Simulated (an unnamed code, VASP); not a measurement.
**GaAs: VASP beside the unnamed code**

```
Ga As
1.0
     0.00000    2.89745    2.89745
     2.89745    0.00000    2.89745
     2.89745    2.89745    0.00000
Ga As
1 1
Direct
  0.00000 0.00000 0.00000
  0.25000 0.25000 0.25000
```

Alike in both runs: task single point; functional PBE; k mesh 5 × 5 × 5; no spin polarisation.

|  | VASP | unnamed code |
| --- | --- | --- |
| version | VASP 6.6.1 | unnamed code |
| potentials or method | VASP PAW PBE potentials, release 64 (Ga_d, As), cutoff 500 eV | PAW plane waves |
| occupations | methfessel-paxton of order 1, width 0.0656 eV | cold, width 0.0656 eV |
| valence electrons in the cell | 18 | 28 |

VASP gave:

- gap on the k mesh at the Fermi level (eV): none
- pressure (GPa): -1.0

Problem. What did the unnamed code give for the same quantities?

Solution. gap on the k mesh at the Fermi level (eV): none; pressure (GPa): -1.2.

A gap of «none» marks a metal or a gap that the smearing closes. VASP's potentials hold 18 valence electrons a cell and the unnamed code's 28, so a difference there can come from the potentials and not from the codes.

The k mesh is coarse, so the values compare programs but aren't converged.

Time and hardware:

- unnamed code: 1.6 s of wall time on 1 thread of an Arm Neoverse V2, started by `dft run input.yaml --threads 1 --pin off --max-ram 2560MiB --backend cpu --events-out ev --progress --plain --runs-dir out`.

Each run was timed once on a host shared with other jobs, which can slow it. A run may also have computed things that aren't shown. The unnamed code was a development build. These times show the scale of the cost.
